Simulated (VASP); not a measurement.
# RbMgH2 (P6/mmm) in VASP: notebook

The runs below take RbMgH2 through relaxation of cell and atoms, with PBE.

Program: VASP 6.6.1. These are calculated values, not measurements. Logs are shortened: lines on timing, memory, paths and dates and some standing lists are left out, and cuts for length are marked.

**1. The cell of the first run**

It takes space group P6/mmm (No. 191, hexagonal). Conventional cell: a = 4.721 Å, b = 4.721 Å, c = 8.595 Å, α = 90.00°, β = 90.00°, γ = 120.00°. Rb (site symmetry 6/mmm) has 6 H at 2.73 Å within 3.6 Å. Within 5.6 Å of Mg (site symmetry 6/mmm) lie 2 Rb at 4.30 Å and 6 Mg at 4.72 Å and 12 H at 5.09 Å. H (site symmetry -6m2) has 3 H at 2.73 Å and 3 Rb at 2.73 Å within 3.6 Å.

The cell was generated, and may not be a known phase.

**2. Relaxation of cell and atoms, PBE**

INCAR

```
PREC     = Accurate       # precision mode
ENCUT    = 840            # plane-wave cutoff, eV
EDIFF    = 1E-7           # SCF threshold, eV
ISMEAR   = 0              # smearing method
SIGMA    = 0.1            # smearing width, eV
LREAL    = False          # projectors in reciprocal space
LASPH    = True           # aspherical terms in the spheres
NELM     = 120            # most SCF steps
ALGO     = Normal         # electronic algorithm
ISIF     = 3              # what is computed and relaxed
LWAVE    = False          # write WAVECAR
LCHARG   = False          # write CHGCAR
GGA      = PE             # functional
IBRION   = 2              # ionic algorithm
NSW      = 100            # ionic steps
EDIFFG   = -0.01          # ionic threshold
GGA_COMPAT= False        
NELMIN   = 4
```

KPOINTS

```
Automatic mesh
0
Gamma
  12 12 6
```

POSCAR

```
RbMgH2
1.0
    4.7214342096      0.0000000000      0.0000000000
   -2.3607171048      4.0888819678      0.0000000000
    0.0000000000      0.0000000000      8.5947739902
Rb Mg H
1 1 2
Direct
    0.0000000000      0.0000000000      0.0000000000
    0.0000000000      0.0000000000      0.5000000000
    0.3333333333      0.6666666667      0.0000000000
    0.6666666667      0.3333333333      0.0000000000
```

Potentials or basis: VASP PAW PBE potentials, release 64 (Rb_sv, Mg_sv, H).

Run with:

```console
$ cat potpaw_PBE.64/Rb_sv/POTCAR potpaw_PBE.64/Mg_sv/POTCAR potpaw_PBE.64/H/POTCAR > POTCAR
$ mpirun -np 1 vasp_std > vasp.out
```

OUTCAR:

```text
PREC = Accurate
   ENCUT = 840
   EDIFF = 1E-7
   ISMEAR = 0
   LREAL = False
   LASPH = True
   NELM = 120
   ISIF = 3
   GGA = PE
   IBRION = 2
   NSW = 100
   EDIFFG = -0.01
   NELMIN = 4

 ion  position               nearest neighbor table
   1  0.000  0.000  0.000-   3 2.73   4 2.73   3 2.73   4 2.73   4 2.73   3 2.73
   2  0.000  0.000  0.500-
   3  0.333  0.667  0.000-   1 2.73   1 2.73   1 2.73
   4  0.667  0.333  0.000-   1 2.73   1 2.73   1 2.73

  LATTYP: Found a hexagonal cell.
 ALAT       =     4.7214342096
 C/A-ratio  =     1.8203735578

  Lattice vectors:

 A1 = (   4.7214342096,   0.0000000000,   0.0000000000)
 A2 = (  -2.3607171048,   4.0888819678,   0.0000000000)
 A3 = (   0.0000000000,   0.0000000000,   8.5947739902)

Analysis of symmetry for initial positions (statically):
=====================================================================
 Subroutine PRICEL returns:
 Original cell was already a primitive cell.

 Routine SETGRP: Setting up the symmetry group for a
 hexagonal supercell.

 Subroutine GETGRP returns: Found 24 space group operations
 (whereof 24 operations were pure point group operations)
 out of a pool of 24 trial point group operations.

The static configuration has the point symmetry D_6h.

Analysis of symmetry for dynamics (positions and initial velocities):
=====================================================================
 Subroutine PRICEL returns:
 Original cell was already a primitive cell.

 Routine SETGRP: Setting up the symmetry group for a
 hexagonal supercell.

 Subroutine GETGRP returns: Found 24 space group operations
 (whereof 24 operations were pure point group operations)
 out of a pool of 24 trial point group operations.

The dynamic configuration has the point symmetry D_6h.

 Subroutine INISYM returns: Found 24 space group operations
 (whereof 24 operations are pure point group operations),
 and found     1 'primitive' translations

----------------------------------------------------------------------------------------

                                     Primitive cell

  volume of cell :     165.9254

  direct lattice vectors                    reciprocal lattice vectors
     4.721434210  0.000000000  0.000000000     0.211800050  0.122282816  0.000000000
    -2.360717105  4.088881968  0.000000000     0.000000000  0.244565631  0.000000000
     0.000000000  0.000000000  8.594773990     0.000000000  0.000000000  0.116349773

  length of vectors
     4.721434210  4.721434210  8.594773990     0.244565631  0.244565631  0.116349773

  position of ions in fractional coordinates (direct lattice)
     0.000000000  0.000000000  0.000000000
     0.000000000  0.000000000  0.500000000
     0.333333333  0.666666667  0.000000000
     0.666666667  0.333333333  0.000000000

  ion indices of the primitive-cell ions
   primitive index   ion index
                 1           1
                 2           2
                 3           3
                 4           4

----------------------------------------------------------------------------------------

 KPOINTS: Automatic mesh

Automatic generation of k-mesh.
 Grid dimensions read from file:
 generate k-points for:   12   12    6

 Generating k-lattice:

  Cartesian coordinates                     Fractional coordinates (reciprocal lattice)
     0.017650004  0.010190235  0.000000000     0.083333333  0.000000000  0.000000000
     0.000000000  0.020380469  0.000000000     0.000000000  0.083333333  0.000000000
     0.000000000  0.000000000  0.019391629     0.000000000  0.000000000  0.166666667

  Length of vectors
     0.020380469  0.020380469  0.019391629

  Shift w.r.t. Gamma in fractional coordinates (k-lattice)
     0.000000000  0.000000000  0.000000000

 Subroutine IBZKPT returns following result:
 ===========================================

 Found     76 irreducible k-points:

 Following reciprocal coordinates:
            Coordinates               Weight
  0.000000  0.000000  0.000000      1.000000
  0.083333  0.000000  0.000000      6.000000
  0.166667  0.000000  0.000000      6.000000
  0.250000  0.000000  0.000000      6.000000
  0.333333  0.000000  0.000000      6.000000
  0.416667  0.000000  0.000000      6.000000
[... 16 lines left out ...]
  0.250000  0.000000  0.166667     12.000000
  0.333333  0.000000  0.166667     12.000000
 [... further k-points ...]
   k-points           NKPTS =     76   k-points in BZ     NKDIM =     76   number of bands    NBANDS=     14
   number of dos      NEDOS =    301   number of ions     NIONS =      4
   total plane-waves  NPLWV = 193536
   dimension x,y,z NGX =    48 NGY =   48 NGZ =   84
   dimension x,y,z NGXF=    96 NGYF=   96 NGZF=  168
   ions per type =               1   1   2
   NGX,Y,Z   is equivalent  to a cutoff of  16.90, 16.90, 16.25 a.u.
   NGXF,Y,Z  is equivalent  to a cutoff of  33.80, 33.80, 32.50 a.u.
 SYSTEM =  unknown system
   PREC   = accura    normal or accurate (medium, high low for compatibility)
   ISTART =      0    job   : 0-new  1-cont  2-samecut
   ICHARG =      2    charge: 1-file 2-atom 10-const
   ISPIN  =      1    spin polarized calculation?
   LNONCOLLINEAR =      F non collinear calculations
   LSORBIT =      F    spin-orbit coupling
   LASPH  =      T    aspherical Exc in radial PAW
   ENCUT  =  840.0 eV  61.74 Ry    7.86 a.u.  11.16 11.16 20.31*2*pi/ulx,y,z
   NELM   =    120;   NELMIN=  4; NELMDL= -5     # of ELM steps
   EDIFF  = 0.1E-06   stopping-criterion for ELM
   LREAL  =      F    real-space projection
   EDIFFG = -.1E-01   stopping-criterion for IOM
   NSW    =    100    number of steps for IOM
   IBRION =      2    ionic relax: 0-MD 1-quasi-New 2-CG
   NFREE  =      1    steps in history (QN), initial steepest desc. (CG)
   ISIF   =      3    stress and relaxation
   ISYM   =      2    0-nonsym 1-usesym 2-fastsym
   POTIM  = 0.5000    time-step for ionic-motion
   TEBEG  =    0.0;   TEEND  =   0.0 temperature during run
   PSTRESS=    0.0 pullay stress
   NELECT =      21.0000    total number of electrons
   NUPDOWN=      -1.0000    fix difference up-down
   EMIN   =  10.00;   EMAX   =-10.00  energy-range for DOS
   EFERMI =   0.00;   METHOD = LEGACY
   ISMEAR =     0;   SIGMA  =   0.10  broadening in eV -4-tet -1-fermi 0-gaus
   EFERMI_NEDOS =   21; number of points for ismear=-14 and -15
   IALGO  =     38    algorithm
   IMIX   =      4    mixing-type and parameters
     AMIX     =   0.40;   BMIX     =  1.00
     AMIX_MAG =   1.60;   BMIX_MAG =  1.00
  volume/ion in A,a.u.               =      41.48       279.93
  Fermi-wavevector in a.u.,A,eV,Ry     =   0.821947  1.553254  9.192045  0.675596
  Thomas-Fermi vector in A             =   1.933195
   LORBIT       =      0    0 simple, 1 ext, 2 COOP (PROOUT), +10 PAW based schemes
   GGA     = PE    functional components
   LHFCALC =     F    Hartree Fock is set to
   AEXX    =    0.0000 exact exchange contribution
   IVDW    =     0    specifies the selected vdW correction
   LEPSILON=     F    determine dielectric tensor
   LRPA    =     F    only Hartree local field effects (RPA)
 conjugate gradient relaxation of ions
 non-spin polarized calculation
 Gauss-broadening in eV      SIGMA  =   0.10
  energy-cutoff  :      840.00
  volume of cell :      165.93
 maximum number of plane-waves:      9202
 NGX is ok and might be reduce to    48

--------------------------------------- Ionic step        1  -------------------------------------------

 number of electron      21.0000012 magnetization

 Free energy of the ion-electron system (eV)
  ---------------------------------------------------
  ext. energy  EPLUGINS =         0.00000000
  ---------------------------------------------------
  free energy    TOTEN  =        -5.78890979 eV

  energy without entropy =       -5.77756122  energy(sigma->0) =       -5.78323550

------------------------ aborting loop because EDIFF is reached ----------------------------------------

  FORCE on cell =-STRESS in cart. coord.  units (eV):
  Direction    XX          YY          ZZ          XY          YZ          ZX
  --------------------------------------------------------------------------------------
  -------------------------------------------------------------------------------------
  Total       -0.0255051     -0.0255051      0.1002263      0.0000000     -0.0000000      0.0000000
  in kB       -0.2462772     -0.2462772      0.9677855      0.0000000     -0.0000000      0.0000000
  external PRESSURE =       0.1584104 kB  Pullay stress =       0.0000000 kB
[... 251 lines left out ...]
  energy  without entropy=       -5.7788176329  energy(sigma->0) =       -5.78442061

--------------------------------------- Ionic step        8  -------------------------------------------

 number of electron      21.0000001 magnetization

 Free energy of the ion-electron system (eV)
  ---------------------------------------------------
  ext. energy  EPLUGINS =         0.00000000
  ---------------------------------------------------
  free energy    TOTEN  =        -5.79029544 eV

  energy without entropy =       -5.77914478  energy(sigma->0) =       -5.78472011

 E-fermi :  -2.3544     XC(G=0):  -5.3816

 val. band max:       -2.3582032826   @ k =   0.3333   0.3333   0.3333
 cond. band min:      -2.3441700226   @ k =   0.3333   0.3333   0.5000
 fundamental gap:      0.0140332600
 Fermi energy:        -2.3543759779

 k-point     1 :       0.0000    0.0000    0.0000
  band No.  band energies     occupation
      1     -78.3358      2.00000
      2     -45.1152      2.00000
      3     -45.1034      2.00000
      4     -45.1034      2.00000
      5     -27.8026      2.00000
      6     -12.1211      2.00000
      7     -11.7994      2.00000
      8     -11.7994      2.00000
      9      -4.6746      2.00000
     10      -3.9536      2.00000
     11      -1.1618      0.00000
     12      -0.5439      0.00000
     13       2.5948      0.00000
     14       3.3418      0.00000
[... 375 lines left out ...]
 k-point    24 :       0.3333    0.0000    0.1667
  band No.  band energies     occupation
      1     -78.3358      2.00000
      2     -45.1153      2.00000
      3     -45.1035      2.00000
      4     -45.1035      2.00000
      5     -27.7957      2.00000
      6     -12.1037      2.00000
      7     -11.9960      2.00000
      8     -11.8306      2.00000
      9      -3.6386      2.00000
     10      -3.1366      2.00000
     11      -2.2527      0.15034
     12       0.0215      0.00000
     13       0.2670      0.00000
     14       2.3389      0.00000

 [... further k-points ...]

------------------------ aborting loop because EDIFF is reached ----------------------------------------

  FORCE on cell =-STRESS in cart. coord.  units (eV):
  Direction    XX          YY          ZZ          XY          YZ          ZX
  --------------------------------------------------------------------------------------
  -------------------------------------------------------------------------------------
  Total       -0.0027518     -0.0027518      0.0020737      0.0000000     -0.0000000     -0.0000000
  in kB       -0.0258878     -0.0258878      0.0195088      0.0000000     -0.0000000     -0.0000000
  external PRESSURE =      -0.0107556 kB  Pullay stress =       0.0000000 kB
[... 19 lines left out ...]
  FREE ENERGIE OF THE ION-ELECTRON SYSTEM (eV)
  ---------------------------------------------------
  free  energy   TOTEN  =        -5.7902954377 eV

  energy  without entropy=       -5.7791447756  energy(sigma->0) =       -5.78472011

 reached required accuracy - stopping structural energy minimisation
```

Run time: 31 min. Hardware: 1 thread of Intel Xeon Platinum 8488C (Sapphire Rapids), shared host; peak memory 0.82 GiB.

What came out:

* Free energy: -5.7903 eV
* Relaxed volume: 42.58 Å³/atom
* Relaxed cell: a = 4.717 Å, b = 4.717 Å, c = 8.840 Å, α = 90.00°, β = 90.00°, γ = 120.00°
* Space group after relaxing (to 0.1 Å): P6/mmm (No. 191)
* Energy gained by relaxing: 0.3 meV/atom
* Ionic steps: 8
* Pressure after relaxing: 0.0 GPa
* Band gap on the k mesh: zero (an odd number of electrons rules out a gap without spin polarisation)

The path:
| step | energy change (eV) | largest force (eV/Å) | pressure (GPa) | volume (Å³) |
| --- | --- | --- | --- | --- |
| 1 | 0.0000 | 0.0000 | 0.02 | 165.93 |
| 2 | -0.0001 | 0.0000 | 0.02 | 166.02 |
| 3 | -0.0005 | 0.0000 | 0.03 | 166.32 |
| 4 | -0.0009 | 0.0000 | 0.05 | 166.90 |
| 5 | -0.0006 | 0.0000 | 0.09 | 168.04 |
| 6 | -0.0009 | 0.0000 | 0.06 | 167.31 |
| 7 | -0.0011 | 0.0000 | 0.05 | 168.06 |
| 8 | -0.0014 | 0.0000 | 0.00 | 170.31 |

Final structure:
```cif
data_structure
_symmetry_space_group_name_H-M 'P 1'
_symmetry_Int_Tables_number 1
_cell_length_a 4.7166
_cell_length_b 4.7166
_cell_length_c 8.8400
_cell_angle_alpha 90.000
_cell_angle_beta 90.000
_cell_angle_gamma 120.000
_cell_volume 170.31
loop_
_atom_site_label
_atom_site_type_symbol
_atom_site_fract_x
_atom_site_fract_y
_atom_site_fract_z
_atom_site_occupancy
Rb1 Rb 0.00000 0.00000 0.00000 1
Mg1 Mg 0.00000 0.00000 0.50000 1
H1 H 0.33333 0.66667 0.00000 1
H2 H 0.66667 0.33333 0.00000 1
```

Caveat: an odd number of electrons without spin polarisation forces a metal; a magnetic or distorted state may lie lower.

[end of part 1 of 2]

The gap in the log of VASP goes by the Fermi energy; the results here count the filled bands.